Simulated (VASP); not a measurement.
# Bi2Se3 in VASP: further runs, part 2 of 2

VASP 6.6.1. The steps go on from the part before.

**5. Single point, PBE**

File INCAR:

```
SYSTEM = Bi2Se3
  PREC = Accurate
  ENCUT = 400
  EDIFF = 1E-6
  ISMEAR = -1
  SIGMA = 0.05
  LREAL = .FALSE.
  LASPH = .TRUE.
  NELM = 120
  ALGO = Normal
  ISIF = 2
  LWAVE = .FALSE.
  LCHARG = .TRUE.
  GGA = PE
  LELF = .TRUE.
  LVHAR = .TRUE.
  NBANDS = 112
  ISYM = 0
  GGA_COMPAT = .FALSE.
```

File KPOINTS:

```
Automatic mesh
0
Gamma
  1 1 1
  0.25 0.25 0.25
```

File POSCAR:

```
Bi2Se3
1.0
    9.1762160000      0.3902480000     -0.1859800000
    0.3902480000      8.8502800000     -0.1649730000
   -0.1859800000     -0.1649730000      8.4500800000
Bi Se
8 12
Direct
    0.1886134719      0.9611676721      0.9777057789
    0.2462258081      0.2639621287      0.2206414259
    0.9296119320      0.1581073507      0.4469672087
    0.8698156760      0.5139383853      0.3745184988
    0.6980846329      0.7468777737      0.7526719803
    0.4004906359      0.5936673029      0.0654320816
    0.6754313556      0.2662810718      0.1609886428
    0.3725720803      0.1701892675      0.6735719176
    0.3890703694      0.7667944875      0.7461757397
    0.5739691211      0.5970676450      0.3871066094
    0.6410864516      0.0501329478      0.8476558614
    0.6117494465      0.2165972306      0.4769152312
    0.0168547342      0.3500329920      0.0412644184
    0.2802311777      0.4431227079      0.4843562045
    0.6536700501      0.5066501660      0.9321904827
    0.9660111432      0.8159790285      0.9859237144
    0.1075720291      0.8808820583      0.5937070420
    0.2759312610      0.9550560234      0.4044228165
    0.6119039722      0.9677111768      0.1143046121
    0.8822135834      0.4007022016      0.6675805586
```

Potentials or basis: VASP PAW PBE potentials, release 64 (Bi_d, Se).

Command:

```bash
$ cat potpaw_PBE.64/Bi_d/POTCAR potpaw_PBE.64/Se/POTCAR > POTCAR
$ mpirun -np 1 vasp_std > vasp.out
```

OUTCAR:

```text
SYSTEM = Bi2Se3
   PREC = Accurate
   ENCUT = 400
   EDIFF = 1E-6
   ISMEAR = -1
   LREAL = .FALSE.
   LASPH = .TRUE.
   NELM = 120
   ISIF = 2
   GGA = PE
   ISYM = 0

 ion  position               nearest neighbor table
   1  0.189  0.961  0.978-  16 2.51   9 3.11   2 3.38   6 3.73   8 3.77
   2  0.246  0.264  0.221-  13 2.62  14 2.71  18 3.19   1 3.38   6 3.67   3 3.75
   3  0.930  0.158  0.447-  20 2.81  12 2.94  17 3.10   4 3.23   7 3.39   2 3.75
   4  0.870  0.514  0.375-  20 2.70  10 2.76   3 3.23   7 3.37
   5  0.698  0.747  0.753-  15 2.73  11 2.79   9 2.83  16 3.17
   6  0.400  0.594  0.065-  15 2.67  10 3.09   9 3.15   2 3.67   1 3.73   7 3.77
   7  0.675  0.266  0.161-  19 2.77  12 2.82  15 2.92  11 3.23   4 3.37   3 3.39   6 3.77
   8  0.373  0.170  0.674-  12 2.88  11 2.96  14 2.99  18 3.06   1 3.77
   9  0.389  0.767  0.746-   5 2.83   1 3.11   6 3.15
  10  0.574  0.597  0.387-   4 2.76   6 3.09
  11  0.641  0.050  0.848-  19 2.43   5 2.79   8 2.96   7 3.23
  12  0.612  0.217  0.477-   7 2.82   8 2.88   3 2.94
  13  0.017  0.350  0.041-   2 2.62
  14  0.280  0.443  0.484-   2 2.71   8 2.99
  15  0.654  0.507  0.932-   6 2.67   5 2.73   7 2.92
  16  0.966  0.816  0.986-   1 2.51   5 3.17
[... 171 lines left out ...]
      1     -20.2422      2.00000
      2     -20.2242      2.00000
      3     -20.2155      2.00000
      4     -20.1765      2.00000
      5     -20.1708      2.00000
      6     -20.1300      2.00000
[... 100 lines left out ...]
    107       5.1437      0.00000
    108       5.3440      0.00000
 [bands above 108 left out]

------------------------ aborting loop because EDIFF is reached ----------------------------------------

  FORCE on cell =-STRESS in cart. coord.  units (eV):
  Direction    XX          YY          ZZ          XY          YZ          ZX
  --------------------------------------------------------------------------------------
  -------------------------------------------------------------------------------------
  Total        0.8849623     -0.5966605     -1.6471334      0.5899303     -3.1448051     -0.1211843
  in kB        2.0716028     -1.3967187     -3.8557641      1.3809640     -7.3616543     -0.2836796
  external PRESSURE =      -1.0602934 kB  Pullay stress =       0.0000000 kB

 VOLUME and BASIS-vectors are now :
 -----------------------------------------------------------------------------
  energy-cutoff  :      400.00
  volume of cell :      684.43
      direct lattice vectors                 reciprocal lattice vectors
     9.176216000  0.390248000 -0.185980000     0.109227214 -0.004773236  0.002310821
     0.390248000  8.850280000 -0.164973000    -0.004773236  0.113240501  0.002105767
    -0.185980000 -0.164973000  8.450080000     0.002310821  0.002105767  0.118434046

 POSITION                                       TOTAL-FORCE (eV/Angst)
 -----------------------------------------------------------------------------------
      1.92402      8.41891      8.06805         0.726122      0.180093     -0.615003
      2.32140      2.39583      1.77510         0.752316      0.191797      0.004453
      8.50889      1.68834      3.57794        -0.553986     -0.160907      0.909102
      8.11253      4.82616      2.91816         0.400075      0.837321     -0.389828
      6.55726      6.75833      6.10709         0.014395     -0.054245     -0.543173
      3.89450      5.39962      0.38048         0.120292      0.194350      0.427529
[... 12 lines left out ...]
      5.97135      8.78445      0.69243        -0.234711     -0.381829      0.171647
      8.12760      3.78048      5.41093         0.702457     -0.470008     -0.140048
 -----------------------------------------------------------------------------------
    total drift:                                0.003814      0.000661     -0.001680

  FREE ENERGIE OF THE ION-ELECTRON SYSTEM (eV)
  ---------------------------------------------------
  free  energy   TOTEN  =       -71.3441348644 eV

  energy  without entropy=      -71.3040351795  energy(sigma->0) =      -71.32408502
```

Run time: 3.8 min. Hardware: 1 thread of Intel Xeon 8259CL, shared host; peak memory 0.48 GiB.

Results:

```yaml
Free_energy: -71.3441 eV
Pressure: -0.1 GPa
Largest_force: 1.203 eV/Å
```

Forces in eV/Å, atoms in the order of the input:
```
Bi   0.726  0.180 -0.615
Bi   0.752  0.192  0.004
Bi  -0.554 -0.161  0.909
Bi   0.400  0.837 -0.390
Bi   0.014 -0.054 -0.543
Bi   0.120  0.194  0.428
Bi  -0.052  0.328  0.348
Bi   0.040 -0.253 -1.175
Se  -0.193 -0.312  0.716
Se   0.008  0.035 -0.502
Se   0.170  0.597 -0.053
Se  -0.121 -0.481  0.739
Se  -0.231 -0.117 -0.215
Se  -0.620 -0.236  0.238
Se   0.037 -0.183 -0.251
Se  -0.317 -0.516  0.024
Se  -0.429  0.624 -0.317
Se  -0.219  0.177  0.623
Se  -0.235 -0.382  0.172
Se   0.702 -0.470 -0.140
```

Stress tensor (GPa, compression positive):
```
 0.21  0.14 -0.03
 0.14 -0.14 -0.74
-0.03 -0.74 -0.39
```

Caveat: the k points lie up to 0.74 Å⁻¹ apart; the atoms stand as in a frame of molecular dynamics; spin-orbit coupling is left out, which moves the levels of the heavy elements.

**6. Single point, PBE**

File INCAR:

```
PREC = Accurate
ENCUT = 400
EDIFF = 1E-6
ISMEAR = -1
SIGMA = 0.05
LREAL = F
LASPH = T
NELM = 120
ALGO = Normal
ISIF = 2
LWAVE = F
LCHARG = F
GGA = PE
NBANDS = 112
ISYM = 0
GGA_COMPAT = F
```

KPOINTS is that of step 5.

File POSCAR:

```
Bi2Se3
1.0
    9.1762160000      0.3902480000     -0.1859800000
    0.3902480000      8.8502800000     -0.1649730000
   -0.1859800000     -0.1649730000      8.4500800000
Bi Se
8 12
Direct
    0.1886468293      0.9584722162      0.9781208668
    0.2504423032      0.2638121219      0.2185494264
    0.9298664260      0.1518903200      0.4470269346
    0.8726424844      0.5100765319      0.3746922994
    0.6944096082      0.7488769396      0.7506413873
    0.3984730610      0.5929263940      0.0676105866
    0.6734543183      0.2702166833      0.1621508306
    0.3713211066      0.1716568136      0.6690257416
    0.3840145311      0.7636500696      0.7538132971
    0.5758840221      0.5940293036      0.3853797487
    0.6404526311      0.0541782734      0.8484979234
    0.6140847825      0.2154693593      0.4771539577
    0.0170717099      0.3504639239      0.0440560423
    0.2760850797      0.4449654673      0.4820099444
    0.6542199159      0.5080443223      0.9330709787
    0.9678703074      0.8151361510      0.9845588416
    0.1019316087      0.8852192536      0.5891198091
    0.2738591207      0.9558029352      0.4092947045
    0.6159217999      0.9603418440      0.1130334401
    0.8905316170      0.3977064186      0.6655049291
```

Potentials or basis: VASP PAW PBE potentials, release 64 (Bi_d, Se).

Command:

```bash
$ cat potpaw_PBE.64/Bi_d/POTCAR potpaw_PBE.64/Se/POTCAR > POTCAR
$ mpirun -np 1 vasp_std > vasp.out
```

Run time: 3.6 min. Hardware: 1 thread of Intel Xeon 8259CL, shared host; peak memory 0.48 GiB.

Results (log left out):

```
Free energy   : -71.6362 eV
Pressure      : -0.1 GPa
Largest force : 1.168 eV/Å
```

Forces on the atoms (eV/Å):
```
Bi   0.958  0.353 -0.567
Bi   0.624  0.240 -0.041
Bi  -0.571 -0.056  0.835
Bi   0.402  0.926 -0.546
Bi  -0.140 -0.013 -0.360
Bi   0.234  0.219  0.309
Bi  -0.093  0.065  0.326
Bi   0.084 -0.164 -1.064
Se  -0.133 -0.357  0.545
Se   0.000  0.041 -0.384
Se   0.104  0.402 -0.035
Se  -0.181 -0.503  0.784
Se  -0.140 -0.139 -0.191
Se  -0.561 -0.285  0.192
Se   0.014 -0.142 -0.301
Se  -0.584 -0.653  0.030
Se  -0.511  0.401 -0.031
Se   0.070  0.250  0.378
Se  -0.170 -0.046  0.089
Se   0.595 -0.539  0.031
```

Stress tensor (GPa, compression positive):
```
 0.21  0.18 -0.17
 0.18 -0.29 -0.94
-0.17 -0.94 -0.26
```

Levels at points of the mesh, in eV from the Fermi level:
```
           k point  band 92  band 93  band 94  band 95  band 96  band 97  band 98  band 99  band 100  band 101
(0.25, 0.25, 0.25)    -0.85    -0.79    -0.62    -0.37    -0.16     0.16     0.36     0.60      0.78      0.88
```

Caveat: the k points lie up to 0.74 Å⁻¹ apart; the atoms stand as in a frame of molecular dynamics; spin-orbit coupling is left out, which moves the levels of the heavy elements.

**7. Summary**

| cell | smearing | pressure (GPa) | largest force (eV/Å) |
| --- | --- | --- | --- |
| as given, atomic positions A | fermi-dirac 0.0758 eV | -0.3 | 1.34 |
| as given, atomic positions B | fermi-dirac 0.0758 eV | -0.2 | 1.30 |
| as given, atomic positions C | fermi-dirac 0.05 eV | -0.1 | 1.28 |
| as given, atomic positions D | fermi-dirac 0.05 eV | -0.1 | 1.20 |
| as given, atomic positions E | fermi-dirac 0.05 eV | -0.1 | 1.17 |

Alike in all rows: task single point; level PBE; potentials or basis VASP PAW PBE potentials, release 64 (Bi_d, Se); no spin polarisation; k mesh 1 × 1 × 1, shifted; cutoff (eV) 400.

Caveats: all runs use coarse meshes; the atoms stand as in a frame of molecular dynamics; spin-orbit coupling is left out, which moves the levels of the heavy elements.

Absolute energies hang on the potentials; compare differences alone.
